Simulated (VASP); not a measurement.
# BH12C3N (R3m) in VASP: further runs

BH12C3N is run at these levels: PBEsol; tasks: single point, relaxation of cell and atoms.

Program: VASP 6.6.1. These are calculated values, not measurements. Logs are shortened: lines on timing, memory, paths and dates and some standing lists are left out, and cuts for length are marked.

## 1. The cell of the first run

The structure is trigonal, space group R3m (No. 160). The conventional cell has a = 9.169 Å, b = 9.169 Å, c = 5.747 Å, α = 90.00°, β = 90.00°, γ = 120.00°. B (site symmetry 3m) has 3 H at 1.23 Å and 1 N at 1.60 Å within 1.7 Å. H (site symmetry m) has 1 C at 1.10 Å within 1.5 Å. H (site symmetry 1) has 1 C at 1.10 Å within 1.5 Å. Within 1.6 Å of H (site symmetry m) lie 1 B at 1.23 Å. Within 1.5 Å of C (site symmetry m) lie 3 H at 1.10 Å and 1 N at 1.48 Å. N (site symmetry 3m) has 3 C at 1.48 Å and 1 B at 1.60 Å within 2.0 Å.

## 2. Single point, PBEsol

INCAR reads:

```
SYSTEM = BH12C3N
ALGO = Normal ; EDIFF = 1E-6
ENCUT = 520 ; GGA = PS
ISIF = 2 ; ISMEAR = 0
LASPH = .True. ; LCHARG = .False.
LREAL = Auto ; LWAVE = .False.
NBANDS = 30 ; NELM = 60
PREC = Accurate ; SIGMA = 0.02
```

KPOINTS reads:

```
k-points
0
Gamma
  6 6 6
  0 0 0
```

POSCAR reads:

```
BH12C3N
1.0
    4.5842597522      2.6467236019      1.9157399666
   -4.5842597522      2.6467236019      1.9157399666
    0.0000000000     -5.2934472039      1.9157399665
B H C N
1 12 3 1
Direct
    0.9222832259      0.9222832259      0.9222832259
    0.2755337162      0.5361511772      0.2755337162
    0.2755337162      0.2755337162      0.5361511772
    0.5361511772      0.2755337162      0.2755337162
    0.4020887784      0.8589395113      0.5976400816
    0.5976400816      0.4020887784      0.8589395113
    0.8589395113      0.5976400816      0.4020887784
    0.5976400816      0.8589395113      0.4020887784
    0.8589395113      0.4020887784      0.5976400816
    0.4020887784      0.5976400816      0.8589395113
    0.0589554540      0.0589554540      0.8372425670
    0.8372425670      0.0589554540      0.0589554540
    0.0589554540      0.8372425670      0.0589554540
    0.4669442219      0.7290571306      0.4669442219
    0.4669442219      0.4669442219      0.7290571306
    0.7290571306      0.4669442219      0.4669442219
    0.6434623728      0.6434623728      0.6434623728
```

Potentials or basis: VASP PAW PBE potentials, release 64 (B, H, C, N).

Command:

```console
$ cat potpaw_PBE.64/B/POTCAR potpaw_PBE.64/H/POTCAR potpaw_PBE.64/C/POTCAR potpaw_PBE.64/N/POTCAR > POTCAR
$ mpirun -np 1 vasp_std > vasp.out
```

OUTCAR:

```text
SYSTEM = BH12C3N
   EDIFF = 1E-6
   ENCUT = 520
   GGA = PS
   ISIF = 2
   ISMEAR = 0
   LASPH = .True.
   LREAL = Auto
   NELM = 60
   PREC = Accurate

 ion  position               nearest neighbor table
   1  0.922  0.922  0.922-  11 1.23  12 1.23  13 1.23  17 1.60
   2  0.276  0.536  0.276-  14 1.10
   3  0.276  0.276  0.536-  15 1.10
   4  0.536  0.276  0.276-  16 1.10
   5  0.402  0.859  0.598-  14 1.10
   6  0.598  0.402  0.859-  15 1.10
   7  0.859  0.598  0.402-  16 1.10
   8  0.598  0.859  0.402-  14 1.10
   9  0.859  0.402  0.598-  16 1.10
  10  0.402  0.598  0.859-  15 1.10
  11  0.059  0.059  0.837-   1 1.23
  12  0.837  0.059  0.059-   1 1.23
  13  0.059  0.837  0.059-   1 1.23
  14  0.467  0.729  0.467-   8 1.10   5 1.10   2 1.10  17 1.48
  15  0.467  0.467  0.729-   6 1.10  10 1.10   3 1.10  17 1.48
  16  0.729  0.467  0.467-   7 1.10   9 1.10   4 1.10  17 1.48
  17  0.643  0.643  0.643-  15 1.48  14 1.48  16 1.48   1 1.60

  LATTYP: Found a trigonal (rhomboedric) cell.
 ALAT       =     5.6294442816
 COS(alpha) =    -0.3262865969

  Lattice vectors:

 A1 = (   4.5842597522,   2.6467236019,   1.9157399666)
 A2 = (  -4.5842597522,   2.6467236019,   1.9157399666)
 A3 = (   0.0000000000,  -5.2934472039,   1.9157399665)

Analysis of symmetry for initial positions (statically):
=====================================================================
 Subroutine PRICEL returns:
 Original cell was already a primitive cell.

 Routine SETGRP: Setting up the symmetry group for a
 trigonal (rhombohedral) supercell.

 Subroutine GETGRP returns: Found  6 space group operations
 (whereof  6 operations were pure point group operations)
 out of a pool of 12 trial point group operations.

The static configuration has the point symmetry C_3v.

Analysis of symmetry for dynamics (positions and initial velocities):
=====================================================================
 Subroutine PRICEL returns:
 Original cell was already a primitive cell.

 Routine SETGRP: Setting up the symmetry group for a
 trigonal (rhombohedral) supercell.

 Subroutine GETGRP returns: Found  6 space group operations
 (whereof  6 operations were pure point group operations)
 out of a pool of 12 trial point group operations.

The dynamic configuration has the point symmetry C_3v.

 Subroutine INISYM returns: Found  6 space group operations
 (whereof  6 operations are pure point group operations),
 and found     1 'primitive' translations

----------------------------------------------------------------------------------------

                                     Primitive cell

  volume of cell :     139.4651

  direct lattice vectors                    reciprocal lattice vectors
     4.584259752  2.646723602  1.915739967     0.109068863  0.062970938  0.173997170
    -4.584259752  2.646723602  1.915739967    -0.109068863  0.062970938  0.173997170
     0.000000000 -5.293447204  1.915739966     0.000000000 -0.125941875  0.173997170

  length of vectors
     5.629444282  5.629444282  5.629444282     0.214793788  0.214793788  0.214793788

  position of ions in fractional coordinates (direct lattice)
     0.922283226  0.922283226  0.922283226
     0.275533716  0.536151177  0.275533716
     0.275533716  0.275533716  0.536151177
     0.536151177  0.275533716  0.275533716
     0.402088778  0.858939511  0.597640082
     0.597640082  0.402088778  0.858939511
[... 9 lines left out ...]
     0.729057131  0.466944222  0.466944222
     0.643462373  0.643462373  0.643462373

  ion indices of the primitive-cell ions
   primitive index   ion index
                 1           1
                 2           2
                 3           3
                 4           4
                 5           5
                 6           6
[... 9 lines left out ...]
                16          16
                17          17

----------------------------------------------------------------------------------------

 KPOINTS: k-points

Automatic generation of k-mesh.
 Grid dimensions read from file:
 generate k-points for:    6    6    6

 Generating k-lattice:

  Cartesian coordinates                     Fractional coordinates (reciprocal lattice)
     0.018178144  0.010495156  0.028999528     0.166666667 -0.000000000  0.000000000
    -0.018178144  0.010495156  0.028999528    -0.000000000  0.166666667  0.000000000
     0.000000000 -0.020990313  0.028999528    -0.000000000 -0.000000000  0.166666667

  Length of vectors
     0.035798965  0.035798965  0.035798965

  Shift w.r.t. Gamma in fractional coordinates (k-lattice)
     0.000000000  0.000000000  0.000000000

 Subroutine IBZKPT returns following result:
 ===========================================

 Found     32 irreducible k-points:

 Following reciprocal coordinates:
            Coordinates               Weight
  0.000000  0.000000  0.000000      1.000000
  0.166667 -0.000000  0.000000      6.000000
  0.333333  0.000000 -0.000000      6.000000
[... 41 lines left out ...]
   EFERMI_NEDOS =   21; number of points for ismear=-14 and -15
   IALGO  =     38    algorithm
   IMIX   =      4    mixing-type and parameters
     AMIX     =   0.40;   BMIX     =  1.00
     AMIX_MAG =   1.60;   BMIX_MAG =  1.00
  volume/ion in A,a.u.               =       8.20        55.36
  Fermi-wavevector in a.u.,A,eV,Ry     =   1.002235  1.893950 13.666715  1.004475
  Thomas-Fermi vector in A             =   2.134709
   LORBIT       =      0    0 simple, 1 ext, 2 COOP (PROOUT), +10 PAW based schemes
   GGA     = PS    functional components
   LHFCALC =     F    Hartree Fock is set to
   AEXX    =    0.0000 exact exchange contribution
   IVDW    =     0    specifies the selected vdW correction
   LEPSILON=     F    determine dielectric tensor
   LRPA    =     F    only Hartree local field effects (RPA)
 non-spin polarized calculation
 Gauss-broadening in eV      SIGMA  =   0.02
  energy-cutoff  :      520.00
  volume of cell :      139.47
 maximum number of plane-waves:      3772
 NGX is ok and might be reduce to    42

 number of electron      31.9999999 magnetization

 Free energy of the ion-electron system (eV)
  ---------------------------------------------------
  ext. energy  EPLUGINS =         0.00000000
  ---------------------------------------------------
  free energy    TOTEN  =       -86.91057566 eV

  energy without entropy =      -86.91057566  energy(sigma->0) =      -86.91057566

 E-fermi :  -2.4884     XC(G=0):  -7.7292

 val. band max:       -2.6620858638   @ k =  -0.3333   0.5000   0.3333
 cond. band min:       3.4176054503   @ k =   0.0000   0.0000   0.0000
 fundamental gap:      6.0796913141
 Fermi energy:        -2.4884113235

 k-point     1 :       0.0000    0.0000    0.0000
  band No.  band energies     occupation
      1     -20.4677      2.00000
      2     -13.9098      2.00000
      3     -13.9098      2.00000
      4     -11.7058      2.00000
      5      -9.6403      2.00000
      6      -8.0941      2.00000
[... 20 lines left out ...]
     27       8.8222      0.00000
     28       8.8222      0.00000

 k-point     2 :       0.1667   -0.0000    0.0000
  band No.  band energies     occupation
      1     -20.4644      2.00000
      2     -13.9430      2.00000
      3     -13.9098      2.00000
      4     -11.6919      2.00000
      5      -9.6408      2.00000
      6      -8.1287      2.00000
[... 20 lines left out ...]
     27       8.5670      0.00000
     28       8.8593      0.00000

 k-point     3 :       0.3333    0.0000   -0.0000
  band No.  band energies     occupation
      1     -20.4579      2.00000
      2     -14.0062      2.00000
      3     -13.9097      2.00000
      4     -11.6704      2.00000
      5      -9.6360      2.00000
      6      -8.1926      2.00000
[... 616 lines left out ...]
      3     -13.9854      2.00000
      4     -11.4370      2.00000
      5      -9.4482      2.00000
      6      -8.3416      2.00000
[... 20 lines left out ...]
     27       8.5958      0.00000
     28       8.8618      0.00000

 k-point    24 :      -0.3333    0.5000    0.1667
  band No.  band energies     occupation
      1     -20.4481      2.00000
      2     -14.0711      2.00000
      3     -13.9787      2.00000
      4     -11.5099      2.00000
      5      -9.5308      2.00000
      6      -8.3106      2.00000
[... 20 lines left out ...]
     27       8.7862      0.00000
     28       9.1193      0.00000

 [... further k-points ...]

 [bands above 28 left out]

------------------------ aborting loop because EDIFF is reached ----------------------------------------

  FORCE on cell =-STRESS in cart. coord.  units (eV):
  Direction    XX          YY          ZZ          XY          YZ          ZX
  --------------------------------------------------------------------------------------
  -------------------------------------------------------------------------------------
  Total        0.0845414      0.0845414     -0.0099017      0.0000000      0.0000000      0.0000000
  in kB        0.9712124      0.9712124     -0.1137508      0.0000000      0.0000000      0.0000000
  external PRESSURE =       0.6095580 kB  Pullay stress =       0.0000000 kB

 VOLUME and BASIS-vectors are now :
 -----------------------------------------------------------------------------
  energy-cutoff  :      520.00
  volume of cell :      139.47
      direct lattice vectors                 reciprocal lattice vectors
     4.584259752  2.646723602  1.915739967     0.109068863  0.062970938  0.173997170
    -4.584259752  2.646723602  1.915739967    -0.109068863  0.062970938  0.173997170
     0.000000000 -5.293447204  1.915739966     0.000000000 -0.125941875  0.173997170

 POSITION                                       TOTAL-FORCE (eV/Angst)
 -----------------------------------------------------------------------------------
      0.00000     -0.00000      5.30056         0.000000      0.000000     -0.006834
     -1.19474      0.68978      2.08283        -0.001874      0.001082     -0.034084
      0.00000     -1.37956      2.08283         0.000000     -0.002164     -0.034084
      1.19474      0.68978      2.08283         0.001874      0.001082     -0.034084
     -2.09432      0.17402      3.56073        -0.027782     -0.013153      0.007931
      0.89646     -1.90074      3.56073         0.025281     -0.017483      0.007931
[... 9 lines left out ...]
      1.20159      0.69374      3.18577         0.025478      0.014710      0.001037
      0.00000     -0.00000      3.69812         0.000000     -0.000000      0.042087
 -----------------------------------------------------------------------------------
    total drift:                               -0.000000      0.000000      0.024429

  FREE ENERGIE OF THE ION-ELECTRON SYSTEM (eV)
  ---------------------------------------------------
  free  energy   TOTEN  =       -86.9105756596 eV

  energy  without entropy=      -86.9105756596  energy(sigma->0) =      -86.91057566
```

Run time: 2.3 min. Hardware: 1 thread of AMD EPYC 9R45 (Zen 5), shared host; peak memory 0.28 GiB.

Results:

```
Free energy            : -86.9106 eV
Pressure               : 0.1 GPa
Largest force          : 0.042 eV/Å
Band gap on the k mesh : 6.08 eV (least direct gap 6.22 eV)
```

Forces in eV/Å, atoms in the order of the input:
```
B    0.000  0.000 -0.007
H   -0.002  0.001 -0.034
H    0.000 -0.002 -0.034
H    0.002  0.001 -0.034
H   -0.028 -0.013  0.008
H    0.025 -0.017  0.008
H    0.003  0.031  0.008
H   -0.003  0.031  0.008
H    0.028 -0.013  0.008
H   -0.025 -0.017  0.008
H    0.000  0.016  0.005
H   -0.014 -0.008  0.005
H    0.014 -0.008  0.005
C   -0.025  0.015  0.001
C    0.000 -0.029  0.001
C    0.025  0.015  0.001
N    0.000  0.000  0.042
```

Stress tensor (GPa, compression positive):
```
 0.10  0.00  0.00
 0.00  0.10  0.00
 0.00  0.00 -0.01
```

Levels at points of the mesh, in eV from the valence-band top:
| k point | band 13 | band 14 | band 15 | band 16 | band 17 | band 18 | band 19 | band 20 |
| --- | --- | --- | --- | --- | --- | --- | --- | --- |
| (0.00, 0.00, 0.00) | -2.27 | -0.77 | -0.14 | -0.14 | 6.08 | 7.81 | 7.81 | 8.39 |
| (0.50, 0.00, 0.00) | -2.27 | -1.73 | -0.10 | -0.02 | 6.34 | 7.54 | 7.84 | 8.08 |
| (0.50, 0.50, 0.00) | -2.39 | -0.94 | -0.35 | -0.21 | 6.78 | 7.61 | 7.83 | 8.09 |
| (0.50, 0.50, 0.50) | -2.16 | -1.71 | 0.00 | 0.00 | 6.76 | 7.10 | 7.10 | 8.26 |

Caveat: the PAW data sets were made with another functional, which shifts forces and pressure a little. A k mesh can miss the band edges.

## 3. Relaxation of cell and atoms, PBEsol

This run uses another cell than the first one, of 7.95 Å³/atom.

INCAR reads:

```
SYSTEM = BH12C3N
ALGO = Normal
EDIFF = 1E-6
EDIFFG = -0.005
ENCUT = 600
GGA = PS
IBRION = 2
ISIF = 3
ISMEAR = 0
LASPH = .True.
LCHARG = .False.
LREAL = Auto
LWAVE = .False.
NELM = 60
NSW = 70
PREC = Accurate
SIGMA = 0.02
```

KPOINTS is that of step 2.

POSCAR reads:

```
BH12C3N
1.0
    4.4982531351      2.5970676584      1.9290806161
   -4.4982531351      2.5970676584      1.9290806161
    0.0000000000     -5.1941353169      1.9290806160
B H C N
1 12 3 1
Direct
    0.9225130323      0.9225130323      0.9225130323
    0.2754481721      0.5433104789      0.2754481721
    0.2754481721      0.2754481721      0.5433104789
    0.5433104789      0.2754481721      0.2754481721
    0.3972206531      0.8634552036      0.5957610726
    0.5957610726      0.3972206531      0.8634552036
    0.8634552036      0.5957610726      0.3972206531
    0.5957610726      0.8634552036      0.3972206531
    0.8634552036      0.3972206531      0.5957610726
    0.3972206531      0.5957610726      0.8634552036
    0.0591469091      0.0591469091      0.8342246264
    0.8342246264      0.0591469091      0.0591469091
    0.0591469091      0.8342246264      0.0591469091
    0.4647253511      0.7335776926      0.4647253511
    0.4647253511      0.4647253511      0.7335776926
    0.7335776926      0.4647253511      0.4647253511
    0.6432594468      0.6432594468      0.6432594468
```

Potentials or basis: VASP PAW PBE potentials, release 64 (B, H, C, N).

Command:

```console
$ cat potpaw_PBE.64/B/POTCAR potpaw_PBE.64/H/POTCAR potpaw_PBE.64/C/POTCAR potpaw_PBE.64/N/POTCAR > POTCAR
$ mpirun -np 1 vasp_std > vasp.out
```

Wall time 37 min (1 thread of AMD EPYC 9R45 (Zen 5), shared host); peak memory 0.35 GiB.

It converged, with:

```
Free energy                           : -86.9278 eV
Relaxed volume                        : 7.89 Å³/atom
Relaxed cell                          : a = 5.536 Å, b = 5.536 Å, c = 5.536 Å, α = 108.73°, β = 108.73°, γ = 108.73°
Space group after relaxing (to 0.1 Å) : R3m (No. 160)
Energy gained by relaxing             : 0.7 meV/atom
Ionic steps                           : 40
Pressure after relaxing               : 0.0 GPa
Largest force after relaxing          : 0.004 eV/Å
Band gap on the k mesh                : 6.20 eV (least direct gap 6.33 eV)
```

Forces in eV/Å, atoms in the order of the input:
```
B    0.000  0.000  0.004
H    0.001  0.000 -0.004
H    0.000  0.001 -0.004
H   -0.001  0.000 -0.004
H    0.000  0.002  0.003
H   -0.002 -0.001  0.003
H    0.002 -0.001  0.003
H   -0.002 -0.001  0.003
H    0.000  0.002  0.003
H    0.002 -0.001  0.003
H    0.000  0.002 -0.001
H   -0.001 -0.001 -0.001
H    0.001 -0.001 -0.001
C    0.001  0.000 -0.001
C    0.000  0.001 -0.001
C   -0.001  0.000 -0.001
N    0.000  0.000 -0.004
```

Step by step:
```tsv
step	energy change (eV)	largest force (eV/Å)	pressure (GPa)	volume (Å³)
1	0.0000	0.3902	0.31	135.22
2	0.0141	0.7516	-1.02	135.52
3	-0.0089	0.1058	-0.22	135.33
4	-0.0100	0.0728	-0.20	135.16
5	-0.0100	0.0847	-0.20	135.15
6	-0.0110	0.0589	-0.07	134.87
7	-0.0111	0.0853	0.00	134.73
8	-0.0114	0.0177	-0.01	134.59
9	-0.0114	0.0145	-0.02	134.62
10	-0.0114	0.0104	-0.01	134.59
11	-0.0114	0.0226	0.00	134.57
12	-0.0114	0.0118	-0.01	134.56
13	-0.0115	0.0156	0.00	134.53
14	-0.0115	0.0117	0.00	134.54
15	-0.0115	0.0122	-0.01	134.54
16	-0.0115	0.0130	0.00	134.52
17	-0.0115	0.0216	-0.01	134.49
18	-0.0115	0.0191	-0.03	134.49
19	-0.0116	0.0146	-0.02	134.48
20	-0.0116	0.0138	-0.03	134.45
21	-0.0116	0.0168	-0.06	134.40
22	-0.0116	0.0223	-0.06	134.39
23	-0.0117	0.0215	-0.05	134.37
24	-0.0117	0.0204	-0.04	134.33
25	-0.0118	0.0192	-0.03	134.24
26	-0.0118	0.0161	0.02	134.07
27	-0.0118	0.0168	0.00	134.11
28	-0.0118	0.0106	0.01	134.11
29	-0.0118	0.0166	0.02	134.11
30	-0.0119	0.0134	0.02	134.11
31	-0.0119	0.0131	0.00	134.12
32	-0.0119	0.0058	-0.01	134.12
33	-0.0119	0.0070	-0.01	134.12
34	-0.0119	0.0053	0.00	134.12
35	-0.0119	0.0121	0.02	134.11
36	-0.0119	0.0075	0.03	134.11
37	-0.0119	0.0106	0.03	134.13
38	-0.0119	0.0075	0.03	134.12
39	-0.0119	0.0056	0.02	134.11
40	-0.0119	0.0045	0.03	134.12
```

Final structure:
```
B H C N
1.0
     4.49969    2.59790    1.91217
    -4.49969    2.59790    1.91217
     0.00000   -5.19579    1.91217
B H C N
1 12 3 1
Direct
  0.92288 0.92288 0.92288
  0.27336 0.53868 0.27336
  0.27336 0.27336 0.53868
  0.53868 0.27336 0.27336
  0.39748 0.86334 0.59702
  0.59702 0.39748 0.86334
  0.86334 0.59702 0.39748
  0.59702 0.86334 0.39748
  0.86334 0.39748 0.59702
  0.39748 0.59702 0.86334
  0.06131 0.06131 0.83545
  0.83545 0.06131 0.06131
  0.06131 0.83545 0.06131
  0.46512 0.73234 0.46512
  0.46512 0.46512 0.73234
  0.73234 0.46512 0.46512
  0.64379 0.64379 0.64379
```

Levels at points of the mesh, in eV from the valence-band top:
```tsv
k point	band 12	band 13	band 14	band 15	band 16	band 17	band 18	band 19	band 20	band 21
(0.00, 0.00, 0.00)	-2.23	-2.23	-0.75	-0.14	-0.14	6.20	7.75	7.75	8.41	8.51
(0.50, 0.00, 0.00)	-2.74	-2.23	-1.73	-0.12	-0.03	6.35	7.64	7.87	8.18	8.80
(0.50, 0.50, 0.00)	-2.53	-2.36	-0.95	-0.37	-0.21	6.83	7.64	7.97	8.10	8.83
(0.50, 0.50, 0.50)	-2.96	-2.09	-1.72	0.00	0.00	6.72	7.16	7.16	8.37	8.37
```

Caveat: the PAW data sets were made with another functional, which shifts forces and pressure a little. A k mesh can miss the band edges.
